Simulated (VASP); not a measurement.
# HfN (Imm2) in VASP: single point with LDA

Aim: the single point of HfN with LDA.

Everything below comes from runs of VASP 6.6.1. Logs are shortened: lines on timing, memory, paths and dates and some standing lists are left out, and cuts for length are marked.

### Step 1. The cell of the first run

Symmetry: Imm2, No. 44, orthorhombic system. The conventional cell has a = 3.159 Å, b = 4.468 Å, c = 3.159 Å, α = 90.00°, β = 90.00°, γ = 90.00°. Hf (site symmetry mm2) has 6 N at 2.17 to 2.30 Å within 2.9 Å. N (site symmetry mm2) has 6 Hf at 2.17 to 2.30 Å within 2.9 Å.

### Step 2. Single point, LDA

INCAR

```
ALGO = Normal
EDIFF = 1E-6
ENCUT = 600
GGA = CA
GGA_COMPAT = False
ISIF = 2
ISMEAR = 0
LASPH = True
LCHARG = False
LREAL = False
LWAVE = False
NBANDS = 14
NELM = 120
PREC = Accurate
SIGMA = 0.15
```

KPOINTS

```
k-points
0
Gamma
  22 22 22
```

POSCAR

```
HfN
1.0
    0.0000000000      2.2339756793      2.2339756793
    2.2339756793      0.0000000000      2.2339756793
    2.2339756793      2.2339756793      0.0000000000
Hf N
1 1
Direct
    0.0000000000      0.0021077006      0.0000000000
    0.5000000000      0.4731420532      0.5000000000
```

Potentials or basis: VASP PAW LDA potentials, release 64 (Hf_pv, N).

Started as:

```console
$ cat potpaw_LDA.64/Hf_pv/POTCAR potpaw_LDA.64/N/POTCAR > POTCAR
$ mpirun -np 1 vasp_std > vasp.out
```

OUTCAR:

```text
EDIFF = 1E-6
   ENCUT = 600
   GGA = CA
   ISIF = 2
   ISMEAR = 0
   LASPH = True
   LREAL = False
   NELM = 120
   PREC = Accurate

 ion  position               nearest neighbor table
   1  0.000  0.002  0.000-   2 2.17   2 2.17   2 2.24   2 2.24   2 2.30   2 2.30
   2  0.500  0.473  0.500-   1 2.17   1 2.17   1 2.24   1 2.24   1 2.30   1 2.30

  LATTYP: Found a face centered cubic cell.
 ALAT       =     4.4679513586

  Lattice vectors:

 A1 = (   0.0000000000,   2.2339756793,   2.2339756793)
 A2 = (   2.2339756793,   0.0000000000,   2.2339756793)
 A3 = (   2.2339756793,   2.2339756793,   0.0000000000)

Analysis of symmetry for initial positions (statically):
=====================================================================
 Subroutine PRICEL returns:
 Original cell was already a primitive cell.

 Routine SETGRP: Setting up the symmetry group for a
 face centered cubic supercell.

 Subroutine GETGRP returns: Found  4 space group operations
 (whereof  4 operations were pure point group operations)
 out of a pool of 48 trial point group operations.

The static configuration has the point symmetry C_2v.

Analysis of symmetry for dynamics (positions and initial velocities):
=====================================================================
 Subroutine PRICEL returns:
 Original cell was already a primitive cell.

 Routine SETGRP: Setting up the symmetry group for a
 face centered cubic supercell.

 Subroutine GETGRP returns: Found  4 space group operations
 (whereof  4 operations were pure point group operations)
 out of a pool of 48 trial point group operations.

The dynamic configuration has the point symmetry C_2v.

 Subroutine INISYM returns: Found  4 space group operations
 (whereof  4 operations are pure point group operations),
 and found     1 'primitive' translations

----------------------------------------------------------------------------------------

                                     Primitive cell

  volume of cell :      22.2980

  direct lattice vectors                    reciprocal lattice vectors
     0.000000000  2.233975679  2.233975679    -0.223816224  0.223816224  0.223816224
     2.233975679  0.000000000  2.233975679     0.223816224 -0.223816224  0.223816224
     2.233975679  2.233975679  0.000000000     0.223816224  0.223816224 -0.223816224

  length of vectors
     3.159318704  3.159318704  3.159318704     0.387661071  0.387661071  0.387661071

  position of ions in fractional coordinates (direct lattice)
     0.000000000  0.002107701  0.000000000
     0.500000000  0.473142053  0.500000000

  ion indices of the primitive-cell ions
   primitive index   ion index
                 1           1
                 2           2

----------------------------------------------------------------------------------------

 KPOINTS: k-points

Automatic generation of k-mesh.
 Grid dimensions read from file:
 generate k-points for:   22   22   22

 Generating k-lattice:

  Cartesian coordinates                     Fractional coordinates (reciprocal lattice)
    -0.010173465  0.010173465  0.010173465     0.045454545  0.000000000  0.000000000
     0.010173465 -0.010173465  0.010173465     0.000000000  0.045454545  0.000000000
     0.010173465  0.010173465 -0.010173465     0.000000000  0.000000000  0.045454545

  Length of vectors
     0.017620958  0.017620958  0.017620958

  Shift w.r.t. Gamma in fractional coordinates (k-lattice)
     0.000000000  0.000000000  0.000000000

 Subroutine IBZKPT returns following result:
 ===========================================

 Found   1530 irreducible k-points:

 Following reciprocal coordinates:
            Coordinates               Weight
  0.000000  0.000000  0.000000      1.000000
  0.045455  0.000000  0.000000      4.000000
  0.000000  0.045455  0.000000      4.000000
  0.090909  0.000000  0.000000      4.000000
  0.000000  0.090909  0.000000      4.000000
  0.136364  0.000000  0.000000      4.000000
[... 16 lines left out ...]
  0.000000  0.500000  0.000000      2.000000
  0.045455  0.045455  0.000000      4.000000
 [... further k-points ...]
   k-points           NKPTS =   1530   k-points in BZ     NKDIM =   1530   number of bands    NBANDS=     14
   number of dos      NEDOS =    301   number of ions     NIONS =      2
   total plane-waves  NPLWV =  21952
   dimension x,y,z NGX =    28 NGY =   28 NGZ =   28
   dimension x,y,z NGXF=    56 NGYF=   56 NGZF=   56
   ions per type =               1   1
   NGX,Y,Z   is equivalent  to a cutoff of  14.73, 14.73, 14.73 a.u.
   NGXF,Y,Z  is equivalent  to a cutoff of  29.47, 29.47, 29.47 a.u.
 SYSTEM =  unknown system
   PREC   = accura    normal or accurate (medium, high low for compatibility)
   ISTART =      0    job   : 0-new  1-cont  2-samecut
   ICHARG =      2    charge: 1-file 2-atom 10-const
   ISPIN  =      1    spin polarized calculation?
   LNONCOLLINEAR =      F non collinear calculations
   LSORBIT =      F    spin-orbit coupling
   LASPH  =      T    aspherical Exc in radial PAW
   ENCUT  =  600.0 eV  44.10 Ry    6.64 a.u.   6.31  6.31  6.31*2*pi/ulx,y,z
   NELM   =    120;   NELMIN=  2; NELMDL= -5     # of ELM steps
   EDIFF  = 0.1E-05   stopping-criterion for ELM
   LREAL  =      F    real-space projection
   EDIFFG = 0.1E-04   stopping-criterion for IOM
   NSW    =      0    number of steps for IOM
   IBRION =     -1    ionic relax: 0-MD 1-quasi-New 2-CG
   NFREE  =      0    steps in history (QN), initial steepest desc. (CG)
   ISIF   =      2    stress and relaxation
   ISYM   =      2    0-nonsym 1-usesym 2-fastsym
   POTIM  = 0.5000    time-step for ionic-motion
   TEBEG  =    0.0;   TEEND  =   0.0 temperature during run
   PSTRESS=    0.0 pullay stress
   NELECT =      15.0000    total number of electrons
   NUPDOWN=      -1.0000    fix difference up-down
   EMIN   =  10.00;   EMAX   =-10.00  energy-range for DOS
   EFERMI =   0.00;   METHOD = LEGACY
   ISMEAR =     0;   SIGMA  =   0.15  broadening in eV -4-tet -1-fermi 0-gaus
   EFERMI_NEDOS =   21; number of points for ismear=-14 and -15
   IALGO  =     38    algorithm
   IMIX   =      4    mixing-type and parameters
     AMIX     =   0.40;   BMIX     =  1.00
     AMIX_MAG =   1.60;   BMIX_MAG =  1.00
  volume/ion in A,a.u.               =      11.15        75.24
  Fermi-wavevector in a.u.,A,eV,Ry     =   1.434444  2.710705 27.995735  2.057628
  Thomas-Fermi vector in A             =   2.553851
   LORBIT       =      0    0 simple, 1 ext, 2 COOP (PROOUT), +10 PAW based schemes
   GGA     = CA    functional components
   LHFCALC =     F    Hartree Fock is set to
   AEXX    =    0.0000 exact exchange contribution
   IVDW    =     0    specifies the selected vdW correction
   LEPSILON=     F    determine dielectric tensor
   LRPA    =     F    only Hartree local field effects (RPA)
 non-spin polarized calculation
 Gauss-broadening in eV      SIGMA  =   0.15
  energy-cutoff  :      600.00
  volume of cell :       22.30
 maximum number of plane-waves:       760
 NGX is ok and might be reduce to    28

 number of electron      15.0000001 magnetization

 Free energy of the ion-electron system (eV)
  ---------------------------------------------------
  ext. energy  EPLUGINS =         0.00000000
  ---------------------------------------------------
  free energy    TOTEN  =       -23.82043166 eV

  energy without entropy =      -23.81405997  energy(sigma->0) =      -23.81724582

 E-fermi :   8.4948     XC(G=0): -13.1496

 val. band max:        8.4947246588   @ k =   0.0000  -0.1364   0.0909
 cond. band min:       8.5001548011   @ k =   0.4545   0.2727   0.4545
 fundamental gap:      0.0054301424
 Fermi energy:         8.4947824719

 k-point     1 :       0.0000    0.0000    0.0000
  band No.  band energies     occupation
      1     -22.3030      2.00000
      2     -22.2973      2.00000
      3     -22.2924      2.00000
      4      -8.9287      2.00000
      5       5.3417      2.00000
      6       5.3640      2.00000
      7       5.4042      2.00000
      8       8.0903      1.99986
      9       8.2582      1.97429
     10       8.2709      1.96520
     11      10.5496      0.00000
     12      10.6421      0.00000
     13      10.7968      0.00000
     14      18.2078      0.00000

 k-point     2 :       0.0455    0.0000    0.0000
  band No.  band energies     occupation
      1     -22.3222      2.00000
      2     -22.3041      2.00000
      3     -22.2958      2.00000
      4      -8.8755      2.00000
      5       5.0332      2.00000
      6       5.2537      2.00000
      7       5.3872      2.00000
      8       8.1047      1.99976
      9       8.2722      1.96416
     10       8.3821      1.71212
     11      10.7302      0.00000
     12      10.8091      0.00000
     13      10.9683      0.00000
     14      18.3779      0.00000

 k-point     3 :       0.0000    0.0455    0.0000
  band No.  band energies     occupation
      1     -22.3258      2.00000
      2     -22.2993      2.00000
      3     -22.2969      2.00000
      4      -8.8758      2.00000
      5       5.0815      2.00000
      6       5.2731      2.00000
      7       5.3011      2.00000
      8       8.1640      1.99818
      9       8.2555      1.97591
     10       8.3692      1.76359
     11      10.7272      0.00000
     12      10.8127      0.00000
     13      10.9562      0.00000
     14      18.3787      0.00000

 k-point     4 :       0.0909    0.0000    0.0000
  band No.  band energies     occupation
      1     -22.3950      2.00000
      2     -22.3102      2.00000
      3     -22.3020      2.00000
      4      -8.7197      2.00000
      5       4.4825      2.00000
      6       4.9311      2.00000
      7       5.1072      2.00000
      8       8.1882      1.99615
      9       8.4275      1.47420
     10       8.5626      0.52258
     11      11.2210      0.00000
     12      11.2476      0.00000
     13      11.4445      0.00000
     14      18.8690      0.00000

 k-point     5 :       0.0000    0.0909    0.0000
  band No.  band energies     occupation
      1     -22.3980      2.00000
      2     -22.3052      2.00000
      3     -22.3034      2.00000
      4      -8.7208      2.00000
      5       4.5512      2.00000
      6       4.9350      2.00000
      7       4.9881      2.00000
      8       8.3508      1.82532
      9       8.3676      1.76955
     10       8.5378      0.68533
     11      11.2040      0.00000
[... 276 lines left out ...]
 k-point    22 :       0.5000    0.0000    0.0000
  band No.  band energies     occupation
      1     -23.4082      2.00000
      2     -22.4008      2.00000
      3     -22.3934      2.00000
      4      -5.9231      2.00000
      5      -0.5292      2.00000
      6       2.1883      2.00000
      7       2.2228      2.00000
      8      11.9020      0.00000
      9      12.2337      0.00000
     10      12.3273      0.00000
     11      13.2184      0.00000
     12      17.5611      0.00000
     13      17.7010      0.00000
     14      19.9808      0.00000

 k-point    23 :       0.0000    0.5000    0.0000
  band No.  band energies     occupation
      1     -23.4067      2.00000
      2     -22.3957      2.00000
      3     -22.3940      2.00000
      4      -5.9405      2.00000
      5      -0.5143      2.00000
      6       2.1596      2.00000
      7       2.1790      2.00000
      8      11.8770      0.00000
      9      12.3239      0.00000
     10      12.3552      0.00000
     11      13.2970      0.00000
     12      17.6474      0.00000
     13      17.7564      0.00000
     14      19.9792      0.00000

 k-point    24 :       0.0455    0.0455    0.0000
  band No.  band energies     occupation
      1     -22.3255      2.00000
      2     -22.3065      2.00000
      3     -22.2997      2.00000
      4      -8.8585      2.00000
      5       4.9240      2.00000
      6       5.2739      2.00000
      7       5.3407      2.00000
      8       8.0115      1.99999
      9       8.4096      1.57788
     10       8.4334      1.43719
     11      10.6031      0.00000
     12      10.7735      0.00000
     13      11.2462      0.00000
     14      18.4341      0.00000

 [... further k-points ...]

------------------------ aborting loop because EDIFF is reached ----------------------------------------

  FORCE on cell =-STRESS in cart. coord.  units (eV):
  Direction    XX          YY          ZZ          XY          YZ          ZX
  --------------------------------------------------------------------------------------
  -------------------------------------------------------------------------------------
  Total        0.0827492     -0.1739466      0.0827492      0.0000000      0.0000000     -0.0399287
  in kB        5.9457836    -12.4985988      5.9457836      0.0000000      0.0000000     -2.8689981
  external PRESSURE =      -0.2023438 kB  Pullay stress =       0.0000000 kB

 VOLUME and BASIS-vectors are now :
 -----------------------------------------------------------------------------
  energy-cutoff  :      600.00
  volume of cell :       22.30
      direct lattice vectors                 reciprocal lattice vectors
     0.000000000  2.233975679  2.233975679    -0.223816224  0.223816224  0.223816224
     2.233975679  0.000000000  2.233975679     0.223816224 -0.223816224  0.223816224
     2.233975679  2.233975679  0.000000000     0.223816224  0.223816224 -0.223816224

 POSITION                                       TOTAL-FORCE (eV/Angst)
 -----------------------------------------------------------------------------------
      0.00471      0.00000      0.00471        -0.824616     -0.000000     -0.824616
      2.17398      2.23398      2.17398         0.824616      0.000000      0.824616
 -----------------------------------------------------------------------------------
    total drift:                                0.000121      0.000000      0.000121

  FREE ENERGIE OF THE ION-ELECTRON SYSTEM (eV)
  ---------------------------------------------------
  free  energy   TOTEN  =       -23.8204316581 eV

  energy  without entropy=      -23.8140599720  energy(sigma->0) =      -23.81724582
```

Run time: 16 min. Hardware: 1 thread of Intel Xeon 8259CL, shared host; peak memory 0.68 GiB.

What came out:

| Item | Value |
| --- | --- |
| Free energy | -23.8204 eV |
| Pressure | 0.0 GPa |
| Largest force | 1.166 eV/Å |
| Band gap on the k mesh | zero (an odd number of electrons rules out a gap without spin polarisation) |

Forces in eV/Å, atoms in the order of the input:
```
Hf  -0.825  0.000 -0.825
N    0.825  0.000  0.825
```

Stress tensor (GPa, compression positive):
```
 0.59  0.00 -0.29
 0.00 -1.25  0.00
-0.29  0.00  0.59
```

Caveat: spin-orbit coupling is left out, which moves the levels of the heavy elements; an odd number of electrons without spin polarisation forces a metal; a magnetic or distorted state may lie lower.
